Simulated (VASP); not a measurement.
# TePb (Fm-3m) in VASP: single point with PBE

Aim: the single point of TePb with PBE.

Everything below comes from runs of VASP 6.6.1. Logs are shortened: lines on timing, memory, paths and dates and some standing lists are left out, and cuts for length are marked.

## (1) The cell of the first run

Symmetry: Fm-3m, No. 225, cubic system. The conventional cell has a = 6.542 Å, b = 6.542 Å, c = 6.542 Å, α = 90.00°, β = 90.00°, γ = 90.00°. Within 4.3 Å of Te (site symmetry m-3m) lie 6 Pb at 3.27 Å. Within 4.3 Å of Pb (site symmetry m-3m) lie 6 Te at 3.27 Å.

## (2) Single point, PBE

The input, INCAR:

```
PREC = Accurate
ENCUT = 500
EDIFF = 1E-6
ISMEAR = 0
SIGMA = 0.1
LREAL = False
LASPH = True
NELM = 120
ALGO = Normal
ISIF = 2
LWAVE = False
LCHARG = False
GGA = PE
NBANDS = 17
GGA_COMPAT = False
```

The input, KPOINTS:

```
regular mesh
0
Gamma
  6 6 6
```

The input, POSCAR:

```
TePb
1.0
    0.0000000000      3.2708968100      3.2708968100
    3.2708968100      0.0000000000      3.2708968100
    3.2708968100      3.2708968100      0.0000000000
Te Pb
1 1
Direct
    0.0000000000      0.0000000000      0.0000000000
    0.5000000000      0.5000000000      0.5000000000
```

Potentials or basis: VASP PAW PBE potentials, release 64 (Te, Pb_d).

Launch:

```
$ cat potpaw_PBE.64/Te/POTCAR potpaw_PBE.64/Pb_d/POTCAR > POTCAR
$ mpirun -np 1 vasp_std > vasp.out
```

OUTCAR:

```text
PREC = Accurate
   ENCUT = 500
   EDIFF = 1E-6
   ISMEAR = 0
   LREAL = False
   LASPH = True
   NELM = 120
   ISIF = 2
   GGA = PE

 ion  position               nearest neighbor table
   1  0.000  0.000  0.000-   2 3.27   2 3.27   2 3.27   2 3.27   2 3.27   2 3.27
   2  0.500  0.500  0.500-   1 3.27   1 3.27   1 3.27   1 3.27   1 3.27   1 3.27

  LATTYP: Found a face centered cubic cell.
 ALAT       =     6.5417936200

  Lattice vectors:

 A1 = (   0.0000000000,   3.2708968100,   3.2708968100)
 A2 = (   3.2708968100,   0.0000000000,   3.2708968100)
 A3 = (   3.2708968100,   3.2708968100,   0.0000000000)

Analysis of symmetry for initial positions (statically):
=====================================================================
 Subroutine PRICEL returns:
 Original cell was already a primitive cell.

 Routine SETGRP: Setting up the symmetry group for a
 face centered cubic supercell.

 Subroutine GETGRP returns: Found 48 space group operations
 (whereof 48 operations were pure point group operations)
 out of a pool of 48 trial point group operations.

The static configuration has the point symmetry O_h .

Analysis of symmetry for dynamics (positions and initial velocities):
=====================================================================
 Subroutine PRICEL returns:
 Original cell was already a primitive cell.

 Routine SETGRP: Setting up the symmetry group for a
 face centered cubic supercell.

 Subroutine GETGRP returns: Found 48 space group operations
 (whereof 48 operations were pure point group operations)
 out of a pool of 48 trial point group operations.

The dynamic configuration has the point symmetry O_h .

 Subroutine INISYM returns: Found 48 space group operations
 (whereof 48 operations are pure point group operations),
 and found     1 'primitive' translations

----------------------------------------------------------------------------------------

                                     Primitive cell

  volume of cell :      69.9891

  direct lattice vectors                    reciprocal lattice vectors
     0.000000000  3.270896810  3.270896810    -0.152863275  0.152863275  0.152863275
     3.270896810  0.000000000  3.270896810     0.152863275 -0.152863275  0.152863275
     3.270896810  3.270896810  0.000000000     0.152863275  0.152863275 -0.152863275

  length of vectors
     4.625746630  4.625746630  4.625746630     0.264766960  0.264766960  0.264766960

  position of ions in fractional coordinates (direct lattice)
     0.000000000  0.000000000  0.000000000
     0.500000000  0.500000000  0.500000000

  ion indices of the primitive-cell ions
   primitive index   ion index
                 1           1
                 2           2

----------------------------------------------------------------------------------------

 KPOINTS: regular mesh

Automatic generation of k-mesh.
 Grid dimensions read from file:
 generate k-points for:    6    6    6

 Generating k-lattice:

  Cartesian coordinates                     Fractional coordinates (reciprocal lattice)
    -0.025477213  0.025477213  0.025477213     0.166666667  0.000000000  0.000000000
     0.025477213 -0.025477213  0.025477213     0.000000000  0.166666667  0.000000000
     0.025477213  0.025477213 -0.025477213     0.000000000  0.000000000  0.166666667

  Length of vectors
     0.044127827  0.044127827  0.044127827

  Shift w.r.t. Gamma in fractional coordinates (k-lattice)
     0.000000000  0.000000000  0.000000000

 Subroutine IBZKPT returns following result:
 ===========================================

 Found     16 irreducible k-points:

 Following reciprocal coordinates:
            Coordinates               Weight
  0.000000  0.000000  0.000000      1.000000
  0.166667  0.000000  0.000000      8.000000
  0.333333  0.000000  0.000000      8.000000
  0.500000  0.000000  0.000000      4.000000
  0.166667  0.166667  0.000000      6.000000
  0.333333  0.166667  0.000000     24.000000
[... 8 lines left out ...]
 -0.333333  0.333333  0.166667     24.000000
 -0.333333  0.500000  0.166667     12.000000
   k-points           NKPTS =     16   k-points in BZ     NKDIM =     16   number of bands    NBANDS=     17
   number of dos      NEDOS =    301   number of ions     NIONS =      2
   total plane-waves  NPLWV =  46656
   dimension x,y,z NGX =    36 NGY =   36 NGZ =   36
   dimension x,y,z NGXF=    72 NGYF=   72 NGZF=   72
   ions per type =               1   1
   NGX,Y,Z   is equivalent  to a cutoff of  12.94, 12.94, 12.94 a.u.
   NGXF,Y,Z  is equivalent  to a cutoff of  25.88, 25.88, 25.88 a.u.
 SYSTEM =  unknown system
   PREC   = accura    normal or accurate (medium, high low for compatibility)
   ISTART =      0    job   : 0-new  1-cont  2-samecut
   ICHARG =      2    charge: 1-file 2-atom 10-const
   ISPIN  =      1    spin polarized calculation?
   LNONCOLLINEAR =      F non collinear calculations
   LSORBIT =      F    spin-orbit coupling
   LASPH  =      T    aspherical Exc in radial PAW
   ENCUT  =  500.0 eV  36.75 Ry    6.06 a.u.   8.43  8.43  8.43*2*pi/ulx,y,z
   NELM   =    120;   NELMIN=  2; NELMDL= -5     # of ELM steps
   EDIFF  = 0.1E-05   stopping-criterion for ELM
   LREAL  =      F    real-space projection
   EDIFFG = 0.1E-04   stopping-criterion for IOM
   NSW    =      0    number of steps for IOM
   IBRION =     -1    ionic relax: 0-MD 1-quasi-New 2-CG
   NFREE  =      0    steps in history (QN), initial steepest desc. (CG)
   ISIF   =      2    stress and relaxation
   ISYM   =      2    0-nonsym 1-usesym 2-fastsym
   POTIM  = 0.5000    time-step for ionic-motion
   TEBEG  =    0.0;   TEEND  =   0.0 temperature during run
   PSTRESS=    0.0 pullay stress
   NELECT =      20.0000    total number of electrons
   NUPDOWN=      -1.0000    fix difference up-down
   EMIN   =  10.00;   EMAX   =-10.00  energy-range for DOS
   EFERMI =   0.00;   METHOD = LEGACY
   ISMEAR =     0;   SIGMA  =   0.10  broadening in eV -4-tet -1-fermi 0-gaus
   EFERMI_NEDOS =   21; number of points for ismear=-14 and -15
   IALGO  =     38    algorithm
   IMIX   =      4    mixing-type and parameters
     AMIX     =   0.40;   BMIX     =  1.00
     AMIX_MAG =   1.60;   BMIX_MAG =  1.00
  volume/ion in A,a.u.               =      34.99       236.15
  Fermi-wavevector in a.u.,A,eV,Ry     =   1.078304  2.037700 15.820039  1.162740
  Thomas-Fermi vector in A             =   2.214239
   LORBIT       =      0    0 simple, 1 ext, 2 COOP (PROOUT), +10 PAW based schemes
   GGA     = PE    functional components
   LHFCALC =     F    Hartree Fock is set to
   AEXX    =    0.0000 exact exchange contribution
   IVDW    =     0    specifies the selected vdW correction
   LEPSILON=     F    determine dielectric tensor
   LRPA    =     F    only Hartree local field effects (RPA)
 non-spin polarized calculation
 Gauss-broadening in eV      SIGMA  =   0.10
  energy-cutoff  :      500.00
  volume of cell :       69.99
 maximum number of plane-waves:      1807
 NGX is ok and might be reduce to    36

 number of electron      20.0000001 magnetization

 Free energy of the ion-electron system (eV)
  ---------------------------------------------------
  ext. energy  EPLUGINS =         0.00000000
  ---------------------------------------------------
  free energy    TOTEN  =        -7.52253448 eV

  energy without entropy =       -7.52253448  energy(sigma->0) =       -7.52253448

 E-fermi :   5.5564     XC(G=0):  -9.1359

 val. band max:        5.1511865647   @ k =   0.5000   0.0000   0.0000
 cond. band min:       5.9602478749   @ k =   0.5000   0.0000   0.0000
 fundamental gap:      0.8090613103
 Fermi energy:         5.5564106294

 k-point     1 :       0.0000    0.0000    0.0000
  band No.  band energies     occupation
      1     -11.5096      2.00000
      2     -11.5096      2.00000
      3     -11.5030      2.00000
      4     -11.5030      2.00000
      5     -11.5030      2.00000
      6      -6.5627      2.00000
[... 9 lines left out ...]
     16      11.0371      0.00000
     17      12.6121      0.00000

 k-point     2 :       0.1667    0.0000    0.0000
  band No.  band energies     occupation
      1     -11.5123      2.00000
      2     -11.5123      2.00000
      3     -11.5024      2.00000
      4     -11.4996      2.00000
      5     -11.4996      2.00000
      6      -6.3387      2.00000
[... 9 lines left out ...]
     16      11.5292      0.00000
     17      14.0797      0.00000

 k-point     3 :       0.3333    0.0000    0.0000
  band No.  band energies     occupation
      1     -11.5187      2.00000
      2     -11.5187      2.00000
      3     -11.5012      2.00000
      4     -11.4919      2.00000
      5     -11.4919      2.00000
      6      -5.7316      2.00000
[... 9 lines left out ...]
     16      12.8553      0.00000
     17      15.9728      0.00000

 k-point     4 :       0.5000    0.0000    0.0000
  band No.  band energies     occupation
      1     -11.5220      2.00000
      2     -11.5220      2.00000
      3     -11.5007      2.00000
      4     -11.4880      2.00000
      5     -11.4880      2.00000
      6      -5.2227      2.00000
[... 9 lines left out ...]
     16      14.4099      0.00000
     17      14.4099      0.00000

 k-point     5 :       0.1667    0.1667    0.0000
  band No.  band energies     occupation
      1     -11.5189      2.00000
      2     -11.5071      2.00000
      3     -11.5051      2.00000
      4     -11.4977      2.00000
      5     -11.4977      2.00000
      6      -6.2657      2.00000
[... 9 lines left out ...]
     16      12.3220      0.00000
     17      13.1044      0.00000

 k-point     6 :       0.3333    0.1667    0.0000
  band No.  band energies     occupation
      1     -11.5278      2.00000
      2     -11.5098      2.00000
      3     -11.5043      2.00000
      4     -11.4929      2.00000
      5     -11.4905      2.00000
      6      -5.7911      2.00000
[... 9 lines left out ...]
     16      13.6262      0.00000
     17      14.7510      0.00000

 k-point     7 :       0.5000    0.1667    0.0000
  band No.  band energies     occupation
      1     -11.5305      2.00000
      2     -11.5161      2.00000
      3     -11.4999      2.00000
      4     -11.4908      2.00000
      5     -11.4866      2.00000
      6      -5.1858      2.00000
[... 9 lines left out ...]
     16      14.5781      0.00000
     17      15.0273      0.00000

 k-point     8 :      -0.3333    0.1667    0.0000
  band No.  band energies     occupation
      1     -11.5244      2.00000
      2     -11.5192      2.00000
      3     -11.4985      2.00000
      4     -11.4909      2.00000
      5     -11.4906      2.00000
      6      -5.3534      2.00000
[... 9 lines left out ...]
     16      13.9230      0.00000
     17      15.3293      0.00000

 k-point     9 :      -0.1667    0.1667    0.0000
  band No.  band energies     occupation
      1     -11.5172      2.00000
      2     -11.5153      2.00000
      3     -11.5014      2.00000
      4     -11.4972      2.00000
      5     -11.4936      2.00000
      6      -5.9851      2.00000
[... 9 lines left out ...]
     16      13.3391      0.00000
     17      13.5966      0.00000

 k-point    10 :       0.3333    0.3333    0.0000
  band No.  band energies     occupation
      1     -11.5443      2.00000
      2     -11.5092      2.00000
      3     -11.5023      2.00000
      4     -11.4866      2.00000
      5     -11.4866      2.00000
      6      -5.5110      2.00000
[... 9 lines left out ...]
     16      14.2570      0.00000
     17      15.0186      0.00000

 k-point    11 :       0.5000    0.3333    0.0000
  band No.  band energies     occupation
      1     -11.5499      2.00000
      2     -11.5071      2.00000
      3     -11.5049      2.00000
      4     -11.4849      2.00000
      5     -11.4832      2.00000
      6      -5.0797      2.00000
[... 9 lines left out ...]
     16      15.2051      0.00000
     17      15.9265      0.00000

 k-point    12 :      -0.3333    0.3333    0.0000
  band No.  band energies     occupation
      1     -11.5396      2.00000
      2     -11.5124      2.00000
      3     -11.4989      2.00000
      4     -11.4904      2.00000
      5     -11.4861      2.00000
      6      -4.9612      2.00000
[... 9 lines left out ...]
     16      13.5712      0.00000
     17      15.4029      0.00000

 k-point    13 :       0.5000    0.5000    0.0000
  band No.  band energies     occupation
      1     -11.5602      2.00000
      2     -11.5113      2.00000
      3     -11.4999      2.00000
      4     -11.4808      2.00000
      5     -11.4808      2.00000
      6      -5.0101      2.00000
[... 9 lines left out ...]
     16      15.8571      0.00000
     17      16.1301      0.00000

 k-point    14 :       0.5000    0.3333    0.1667
  band No.  band energies     occupation
      1     -11.5365      2.00000
      2     -11.5109      2.00000
      3     -11.5027      2.00000
      4     -11.4897      2.00000
      5     -11.4869      2.00000
      6      -5.3033      2.00000
[... 9 lines left out ...]
     16      14.2238      0.00000
     17      14.6563      0.00000

 k-point    15 :      -0.3333    0.3333    0.1667
  band No.  band energies     occupation
      1     -11.5391      2.00000
      2     -11.5132      2.00000
      3     -11.4967      2.00000
      4     -11.4947      2.00000
      5     -11.4837      2.00000
      6      -4.9607      2.00000
[... 9 lines left out ...]
     16      15.3974      0.00000
     17      15.5521      0.00000

 k-point    16 :      -0.3333    0.5000    0.1667
  band No.  band energies     occupation
      1     -11.5496      2.00000
      2     -11.5072      2.00000
      3     -11.5040      2.00000
      4     -11.4888      2.00000
      5     -11.4808      2.00000
      6      -4.9044      2.00000
[... 9 lines left out ...]
     16      15.7326      0.00000
     17      16.5457      0.00000

------------------------ aborting loop because EDIFF is reached ----------------------------------------

  FORCE on cell =-STRESS in cart. coord.  units (eV):
  Direction    XX          YY          ZZ          XY          YZ          ZX
  --------------------------------------------------------------------------------------
  -------------------------------------------------------------------------------------
  Total        0.1982736      0.1982736      0.1982736     -0.0000000     -0.0000000      0.0000000
  in kB        4.5388408      4.5388408      4.5388408     -0.0000000     -0.0000000      0.0000000
  external PRESSURE =       4.5388408 kB  Pullay stress =       0.0000000 kB

 VOLUME and BASIS-vectors are now :
 -----------------------------------------------------------------------------
  energy-cutoff  :      500.00
  volume of cell :       69.99
      direct lattice vectors                 reciprocal lattice vectors
     0.000000000  3.270896810  3.270896810    -0.152863275  0.152863275  0.152863275
     3.270896810  0.000000000  3.270896810     0.152863275 -0.152863275  0.152863275
     3.270896810  3.270896810  0.000000000     0.152863275  0.152863275 -0.152863275

 POSITION                                       TOTAL-FORCE (eV/Angst)
 -----------------------------------------------------------------------------------
      0.00000      0.00000      0.00000        -0.000000     -0.000000     -0.000000
      3.27090      3.27090      3.27090         0.000000      0.000000      0.000000
 -----------------------------------------------------------------------------------
    total drift:                                0.000000      0.000000      0.000000

  FREE ENERGIE OF THE ION-ELECTRON SYSTEM (eV)
  ---------------------------------------------------
  free  energy   TOTEN  =        -7.5225344829 eV

  energy  without entropy=       -7.5225344827  energy(sigma->0) =       -7.52253448
```

Wall time 28 s (1 thread of Intel Xeon 8481C, shared host); peak memory 0.2 GiB.

Results:

| Quantity | Value |
| --- | --- |
| Free energy | -7.5225 eV |
| Pressure | 0.5 GPa |
| Band gap on the k mesh | 0.81 eV |

Caveat: spin-orbit coupling is left out, which moves the levels of the heavy elements.
